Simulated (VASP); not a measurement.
YIn, 2 atoms in the cell. It takes space group Pm-3m (No. 221, cubic). Conventional cell: a = 3.810 Å, b = 3.810 Å, c = 3.810 Å, α = 90.00°, β = 90.00°, γ = 90.00°. Y (site symmetry m-3m) has 8 In at 3.30 Å and 6 Y at 3.81 Å within 4.3 Å. In (site symmetry m-3m) has 8 Y at 3.30 Å and 6 In at 3.81 Å within 4.3 Å. 

- Program: VASP 6.6.1
- Task: single point
- Functional: LDA
- Potentials or basis: VASP PAW LDA potentials, release 64 (Y_sv, In_d)
- Cutoff: 500 eV
- k mesh: 8 × 8 × 8
- Occupations: gaussian, width 0.05 eV
- Spin: no spin polarisation
- Dipole correction: no
- Further INCAR settings: ALGO = Normal; EDIFF = 1e-06; NBANDS = 19

Potentials or basis: VASP PAW LDA potentials, release 64 (Y_sv, In_d).

Run with:

```bash
$ cat potpaw_LDA.64/Y_sv/POTCAR potpaw_LDA.64/In_d/POTCAR > POTCAR
$ mpirun -np 1 vasp_std > vasp.out
```

Hardware: 1 thread of AMD EPYC (Zen 3), with other jobs on the host.

How long does it take, and how much memory?

Wall time 28 s on 1 thread of AMD EPYC (Zen 3), with other jobs on the host, peak memory 0.15 GiB. Counts: scf iterations 13, k points 35.
